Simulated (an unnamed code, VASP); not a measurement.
**C: VASP beside the unnamed code**

File INCAR:

```
PREC = Accurate
ENCUT = 520
EDIFF = 1E-7
ISMEAR = -1
SIGMA = 0.03
LREAL = F
LASPH = T
NELM = 100
ALGO = Normal
ISIF = 2
LWAVE = F
LCHARG = T
GGA = PS
LELF = T
LVHAR = T
NBANDS = 11
```

KPOINTS

```
regular mesh
0
Gamma
  17 17 17
```

POSCAR

```
C
1.0
    1.2280263465      0.7090013417      3.3804809478
   -1.2280263465      0.7090013417      3.3804809478
    0.0000000000     -1.4180026834      3.3804809478
C
2
Direct
    0.1640000000      0.1640000000      0.1640000000
    0.8360000000      0.8360000000      0.8360000000
```

Input for the unnamed code:

```yaml
crystal:
  lattice:
    - [1.2280263465, 0.7090013417, 3.3804809478]
    - [-1.2280263465, 0.7090013417, 3.3804809478]
    - [0.0, -1.4180026834, 3.3804809478]
  atoms:
    - { symbol: C, position: [0.164, 0.164, 0.164] }
    - { symbol: C, position: [0.836, 0.836, 0.836] }
kpoints:
  mp_grid: { grid: [17, 17, 17] }
  band_path:
    path:
      - [0.0, 0.0, 0.0]
      - [0.5, 0.5, 0.5]
      - [0.8040078033, 0.1959921967, 0.5]
      - [0.5, -0.1959921967, 0.1959921967]
      - [0.5, 0.0, 0.0]
      - [0.0, 0.0, 0.0]
      - [0.3479960983, -0.3479960983, 0.0]
      - [0.6520039017, 0.0, 0.3479960983]
      - [0.5, 0.0, 0.5]
    npoints: 5
scf:
  occupations: { method: fermi_dirac, width: 0.03 }
hamiltonian:
  xc: pbesol
  pseudopotentials: { kind: all_electron, lapw: { basis_error: 0.0005 } }
output:
  forces: true
  stress: true
  eigenvalues: true
```

Change from the starting cell: zz strain of +1 %.

Alike in both runs: task single point; functional PBEsol; k mesh 17 × 17 × 17; occupations fermi-dirac, width 0.03 eV; no spin polarisation.

|  | VASP | unnamed code |
| --- | --- | --- |
| version | VASP 6.6.1 | unnamed code |
| potentials or method | VASP PAW PBE potentials, release 64 (C), cutoff 520 eV | all-electron LAPW, scalar-relativistic |

The unnamed code gave:

- pressure (GPa): 1.0
- traceless stress, the component that is largest in VASP (GPa): -0.38
- rms of the force components (eV/Å): 0.512

What did VASP give for the same quantities?

Pressure (GPa): 1.8; traceless stress, the component that is largest in VASP (GPa): -1.18; rms of the force components (eV/Å): 0.509.

VASP's potentials were made for PBE, not for PBEsol. Atom by atom the forces differ by 0.003 eV/Å (rms over components). The unnamed code ran all-electron here, and VASP with PAW potentials.

How long it took:

|  | VASP | unnamed code |
| --- | --- | --- |
| wall time | not given | 26 s |
| run on | 1 core | 1 thread |
| processor | AMD EPYC 7R13 (Zen 3) | Intel Xeon 6975P-C (Granite Rapids) |
| launch command | `mpirun -np 1 vasp_std > vasp.out` | `dft run input.yaml --threads 1 --pin off --max-ram 3072MiB --backend cpu --events-out ev --progress --plain --runs-dir out` |

Each run was timed once on a shared host, so it is rough. A time includes anything else that the run computed. The unnamed code was a development build. These times show the scale of the cost.
